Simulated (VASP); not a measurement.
# Ga (I4/mmm) in VASP: further runs

The runs below take Ga through single point, with LDA.

All numbers are computed with VASP 6.6.1; they aren't measurements. Logs are shortened: lines on timing, memory, paths and dates and some standing lists are left out, and cuts for length are marked.

## Step 1: The cell of the first run

The structure is tetragonal, space group I4/mmm (No. 139). The conventional cell has a = 2.817 Å, b = 2.817 Å, c = 4.473 Å, α = 90.00°, β = 90.00°, γ = 90.00°. Within 3.7 Å of Ga (site symmetry 4/mmm) lie 12 Ga at 2.82 to 3.00 Å.

## Step 2: Single point, LDA (17.75 Å³/atom)

Input file INCAR:

```
SYSTEM = Ga
PREC = Accurate
ENCUT = 520
EDIFF = 1E-6
ISMEAR = -1
SIGMA = 0.05
LREAL = .False.
LASPH = .True.
NELM = 80
ALGO = Normal
ISIF = 2
LWAVE = .False.
LCHARG = .False.
ISYM = 0
NBANDS = 12
```

Input file KPOINTS:

```
Automatic mesh
0
Gamma
  14 14 16
  0 0 0
```

Input file POSCAR:

```
Ga
1.0
   -1.4086644861      1.4086644861      2.2364053700
    1.4086644861     -1.4086644861      2.2364053700
    1.4086644861      1.4086644861     -2.2364053700
Ga
1
Direct
    0.0000000000      0.0000000000      0.0000000000
```

Potentials or basis: VASP PAW LDA potentials, release 64 (Ga_d).

Launch:

```console
cat potpaw_LDA.64/Ga_d/POTCAR > POTCAR
mpirun -np 1 vasp_std > vasp.out
```

OUTCAR:

```text
SYSTEM = Ga
   PREC = Accurate
   ENCUT = 520
   EDIFF = 1E-6
   ISMEAR = -1
   LREAL = .False.
   LASPH = .True.
   NELM = 80
   ISIF = 2
   ISYM = 0

 ion  position               nearest neighbor table
   1  0.000  0.000  0.000-

IMPORTANT INFORMATION: All symmetrisations will be switched off!
NOSYMM: (Re-)initialisation of all symmetry stuff for point group C_1.

----------------------------------------------------------------------------------------

                                     Primitive cell

  volume of cell :      17.7511

  direct lattice vectors                    reciprocal lattice vectors
    -1.408664486  1.408664486  2.236405370     0.000000000  0.354946124  0.223573064
     1.408664486 -1.408664486  2.236405370     0.354946124  0.000000000  0.223573064
     1.408664486  1.408664486 -2.236405370     0.354946124  0.354946124  0.000000000

  length of vectors
     2.995025918  2.995025918  2.995025918     0.419489769  0.419489769  0.501969623

  position of ions in fractional coordinates (direct lattice)
     0.000000000  0.000000000  0.000000000

  ion indices of the primitive-cell ions
   primitive index   ion index
                 1           1

----------------------------------------------------------------------------------------

 KPOINTS: Automatic mesh

Automatic generation of k-mesh.
 Grid dimensions read from file:
 generate k-points for:   14   14   16

 Generating k-lattice:

  Cartesian coordinates                     Fractional coordinates (reciprocal lattice)
     0.000000000  0.025353295  0.015969505     0.071428571  0.000000000  0.000000000
     0.025353295  0.000000000  0.015969505     0.000000000  0.071428571  0.000000000
     0.022184133  0.022184133  0.000000000     0.000000000  0.000000000  0.062500000

  Length of vectors
     0.029963555  0.029963555  0.031373101

  Shift w.r.t. Gamma in fractional coordinates (k-lattice)
     0.000000000  0.000000000  0.000000000

 -----------------------------------------------------------------------------
|                                                                             |
|           W    W    AA    RRRRR   N    N  II  N    N   GGGG   !!!           |
|           W    W   A  A   R    R  NN   N  II  NN   N  G    G  !!!           |
|           W    W  A    A  R    R  N N  N  II  N N  N  G       !!!           |
|           W WW W  AAAAAA  RRRRR   N  N N  II  N  N N  G  GGG   !            |
|           WW  WW  A    A  R   R   N   NN  II  N   NN  G    G                |
|           W    W  A    A  R    R  N    N  II  N    N   GGGG   !!!           |
|                                                                             |
|     Your reciprocal lattice and k-lattice belong to different lattice       |
|     classes:                                                                |
|                                                                             |
|        The reciprocal lattice is body-centered tetragonal,                  |
|        whereas your k-lattice is base-centered monoclinic.                  |
|                                                                             |
|     Results are often still useful ...                                      |
|                                                                             |
 -----------------------------------------------------------------------------

 WARNING: IBZKPT: internal override: KBLOWUP is changed to .FALSE.
      ... skipping the blow-up phase ...

 Subroutine IBZKPT returns following result:
 ===========================================

 Found   1572 irreducible k-points:

 Following reciprocal coordinates:
            Coordinates               Weight
  0.000000  0.000000  0.000000      1.000000
  0.071429 -0.000000  0.000000      2.000000
  0.142857 -0.000000 -0.000000      2.000000
  0.214286 -0.000000 -0.000000      2.000000
  0.285714  0.000000  0.000000      2.000000
  0.357143 -0.000000 -0.000000      2.000000
[... 16 lines left out ...]
 -0.000000  0.142857 -0.000000      2.000000
  0.071429  0.142857  0.000000      2.000000
 [... further k-points ...]
   k-points           NKPTS =   1572   k-points in BZ     NKDIM =   1572   number of bands    NBANDS=     12
   number of dos      NEDOS =    301   number of ions     NIONS =      1
   total plane-waves  NPLWV =  13824
   dimension x,y,z NGX =    24 NGY =   24 NGZ =   24
   dimension x,y,z NGXF=    48 NGYF=   48 NGZF=   48
   ions per type =               1
   NGX,Y,Z   is equivalent  to a cutoff of  13.32, 13.32, 13.32 a.u.
   NGXF,Y,Z  is equivalent  to a cutoff of  26.64, 26.64, 26.64 a.u.
 SYSTEM =  Ga
   PREC   = accura    normal or accurate (medium, high low for compatibility)
   ISTART =      0    job   : 0-new  1-cont  2-samecut
   ICHARG =      2    charge: 1-file 2-atom 10-const
   ISPIN  =      1    spin polarized calculation?
   LNONCOLLINEAR =      F non collinear calculations
   LSORBIT =      F    spin-orbit coupling
   LASPH  =      T    aspherical Exc in radial PAW
   ENCUT  =  520.0 eV  38.22 Ry    6.18 a.u.   5.57  5.57  5.57*2*pi/ulx,y,z
   NELM   =     80;   NELMIN=  2; NELMDL= -5     # of ELM steps
   EDIFF  = 0.1E-05   stopping-criterion for ELM
   LREAL  =      F    real-space projection
   EDIFFG = 0.1E-04   stopping-criterion for IOM
   NSW    =      0    number of steps for IOM
   IBRION =     -1    ionic relax: 0-MD 1-quasi-New 2-CG
   NFREE  =      0    steps in history (QN), initial steepest desc. (CG)
   ISIF   =      2    stress and relaxation
   ISYM   =      0    0-nonsym 1-usesym 2-fastsym
   POTIM  = 0.5000    time-step for ionic-motion
   TEBEG  =    0.0;   TEEND  =   0.0 temperature during run
   PSTRESS=    0.0 pullay stress
   NELECT =      13.0000    total number of electrons
   NUPDOWN=      -1.0000    fix difference up-down
   EMIN   =  10.00;   EMAX   =-10.00  energy-range for DOS
   EFERMI =   0.00;   METHOD = LEGACY
   ISMEAR =    -1;   SIGMA  =   0.05  broadening in eV -4-tet -1-fermi 0-gaus
   EFERMI_NEDOS =   21; number of points for ismear=-14 and -15
   IALGO  =     38    algorithm
   IMIX   =      4    mixing-type and parameters
     AMIX     =   0.40;   BMIX     =  1.00
     AMIX_MAG =   1.60;   BMIX_MAG =  1.00
  volume/ion in A,a.u.               =      17.75       119.79
  Fermi-wavevector in a.u.,A,eV,Ry     =   1.475641  2.788557 29.626911  2.177517
  Thomas-Fermi vector in A             =   2.590265
   LORBIT       =      0    0 simple, 1 ext, 2 COOP (PROOUT), +10 PAW based schemes
   GGA     = CA    functional components
   LHFCALC =     F    Hartree Fock is set to
   AEXX    =    0.0000 exact exchange contribution
   IVDW    =     0    specifies the selected vdW correction
   LEPSILON=     F    determine dielectric tensor
   LRPA    =     F    only Hartree local field effects (RPA)
 non-spin polarized calculation
  energy-cutoff  :      520.00
  volume of cell :       17.75
 maximum number of plane-waves:       490
 NGX is ok and might be reduce to    24

 number of electron      12.9999994 magnetization

 Free energy of the ion-electron system (eV)
  ---------------------------------------------------
  ext. energy  EPLUGINS =         0.00000000
  ---------------------------------------------------
  free energy    TOTEN  =        -3.56053788 eV

  energy without entropy =       -3.55774325  energy(sigma->0) =       -3.55914056

 E-fermi :   5.8878     XC(G=0): -11.6421

 val. band max:        5.8689164325   @ k =  -0.2143   0.2143   0.4375
 cond. band min:       5.8953288878   @ k =   0.1429   0.2143   0.3750
 fundamental gap:      0.0264124552
 Fermi energy:         5.8878340037

 k-point     1 :       0.0000    0.0000    0.0000
  band No.  band energies     occupation
      1      -9.2521      2.00000
      2      -9.1222      2.00000
      3      -9.1222      2.00000
      4      -9.0997      2.00000
      5      -8.9631      2.00000
      6      -5.6408      2.00000
      7      18.6357      0.00000
      8      18.6361      0.00000
      9      18.6372      0.00000
     10      22.3007      0.00000
     11      22.3966      0.00000
     12      22.9475      0.00000

 k-point     2 :       0.0714   -0.0000    0.0000
  band No.  band energies     occupation
      1      -9.2446      2.00000
      2      -9.1250      2.00000
      3      -9.1161      2.00000
      4      -9.0971      2.00000
      5      -8.9668      2.00000
      6      -5.5032      2.00000
      7      17.0156      0.00000
      8      18.1942      0.00000
      9      18.4755      0.00000
     10      21.3498      0.00000
     11      22.8644      0.00000
     12      23.3376      0.00000

 k-point     3 :       0.1429   -0.0000   -0.0000
  band No.  band energies     occupation
      1      -9.2291      2.00000
      2      -9.1380      2.00000
      3      -9.1006      2.00000
      4      -9.0809      2.00000
      5      -8.9755      2.00000
      6      -5.0876      2.00000
      7      14.1055      0.00000
      8      17.2894      0.00000
      9      18.1384      0.00000
     10      20.9110      0.00000
     11      22.2518      0.00000
     12      24.3251      0.00000
[... 286 lines left out ...]
 k-point    23 :      -0.0000    0.1429   -0.0000
  band No.  band energies     occupation
      1      -9.2291      2.00000
      2      -9.1380      2.00000
      3      -9.1006      2.00000
      4      -9.0809      2.00000
      5      -8.9755      2.00000
      6      -5.0876      2.00000
      7      14.1055      0.00000
      8      17.2894      0.00000
      9      18.1384      0.00000
     10      20.9110      0.00000
     11      22.2518      0.00000
     12      24.3251      0.00000

 k-point    24 :       0.0714    0.1429    0.0000
  band No.  band energies     occupation
      1      -9.2266      2.00000
      2      -9.1340      2.00000
      3      -9.1021      2.00000
      4      -9.0720      2.00000
      5      -8.9741      2.00000
      6      -4.7898      2.00000
      7      13.3567      0.00000
      8      15.6944      0.00000
      9      17.7979      0.00000
     10      21.0920      0.00000
     11      21.7591      0.00000
     12      23.9241      0.00000

 [... further k-points ...]
[... 5 lines left out ...]
  --------------------------------------------------------------------------------------
  -------------------------------------------------------------------------------------
  Total       -0.2483314     -0.2483313     -0.2570857     -0.0134715      0.0114811      0.0114804
  in kB      -22.4138514    -22.4138454    -23.2039956     -1.2159040      1.0362602      1.0361968
  external PRESSURE =     -22.6772308 kB  Pullay stress =       0.0000000 kB

 VOLUME and BASIS-vectors are now :
 -----------------------------------------------------------------------------
  energy-cutoff  :      520.00
  volume of cell :       17.75
      direct lattice vectors                 reciprocal lattice vectors
    -1.408664486  1.408664486  2.236405370     0.000000000  0.354946124  0.223573064
     1.408664486 -1.408664486  2.236405370     0.354946124  0.000000000  0.223573064
     1.408664486  1.408664486 -2.236405370     0.354946124  0.354946124  0.000000000

 POSITION                                       TOTAL-FORCE (eV/Angst)
 -----------------------------------------------------------------------------------
      0.00000      0.00000      0.00000        -0.000001      0.000000      0.000000
 -----------------------------------------------------------------------------------
    total drift:                               -0.000001      0.000000      0.000000

  FREE ENERGIE OF THE ION-ELECTRON SYSTEM (eV)
  ---------------------------------------------------
  free  energy   TOTEN  =        -3.5605378758 eV

  energy  without entropy=       -3.5577432490  energy(sigma->0) =       -3.55914056
```

It took 5.7 min on 1 thread of AMD EPYC 7R43 (Zen 3), shared host; peak memory 0.36 GiB.

Results:

* Free energy: -3.5605 eV
* Pressure: -2.3 GPa
* Band gap on the k mesh: zero (an odd number of electrons rules out a gap without spin polarisation)

Stress tensor (GPa, compression positive):
```
-2.24 -0.12  0.10
-0.12 -2.24  0.10
 0.10  0.10 -2.32
```

## Step 3: Single point, LDA (zz strain of +2 %)

Input file INCAR:

```
SYSTEM = Ga
PREC = Accurate
ENCUT = 520
EDIFF = 1E-6
ISMEAR = -1
SIGMA = 0.05
LREAL = .FALSE.
LASPH = .TRUE.
NELM = 100
ALGO = Normal
ISIF = 2
LWAVE = .FALSE.
LCHARG = .FALSE.
GGA = CA
NBANDS = 12
ISYM = 0
```

Input file KPOINTS:

```
Automatic mesh
0
G
  14 14 16
  0 0 0
```

Input file POSCAR:

```
Ga
1.0
   -1.4040000000      1.4040000000      2.2735800000
    1.4040000000     -1.4040000000      2.2735800000
    1.4040000000      1.4040000000     -2.2735800000
Ga
1
Direct
    0.0000000000      0.0000000000      0.0000000000
```

Potentials or basis: VASP PAW LDA potentials, release 64 (Ga_d).

Launch:

```console
cat potpaw_LDA.64/Ga_d/POTCAR > POTCAR
mpirun -np 1 vasp_std > vasp.out
```

Run time: 5.2 min. Hardware: 1 thread of AMD EPYC 7R43 (Zen 3), shared host; peak memory 0.37 GiB.

The run converged. Its results:

| Item | Value |
| --- | --- |
| Free energy | -3.5575 eV |
| Pressure | -2.7 GPa |
| Band gap on the k mesh | zero (an odd number of electrons rules out a gap without spin polarisation) |

Stress tensor (GPa, compression positive):
```
-2.57 -0.14  0.04
-0.14 -2.57  0.04
 0.04  0.04 -2.96
```

Levels at points of the mesh, in eV from the Fermi level:
```
           k point  band 4  band 5  band 6  band 7  band 8  band 9
(0.00, 0.00, 0.00)  -14.96  -14.81  -11.42   12.58   12.69   12.69
(0.50, 0.00, 0.00)  -14.79  -14.74   -4.96   -4.12    8.23   11.87
(0.00, 0.50, 0.00)  -14.79  -14.74   -4.96   -4.12    8.23   11.87
(0.50, 0.50, 0.00)  -14.78  -14.66   -2.07   -1.28    3.91    4.99
(0.00, 0.00, 0.50)  -14.78  -14.66   -2.07   -1.28    3.92    4.99
(0.50, 0.00, 0.50)  -14.79  -14.74   -4.96   -4.12    8.23   11.87
(0.00, 0.50, 0.50)  -14.79  -14.74   -4.96   -4.12    8.23   11.87
(0.50, 0.50, 0.50)  -14.75  -14.75   -4.14   -3.66    6.69    6.69
```

Caveat: the cell differs from its parent crystal (zz strain of +2 %).

[end of part 1 of 2]

The gap in the log of VASP goes by the Fermi energy; the results here count the filled bands.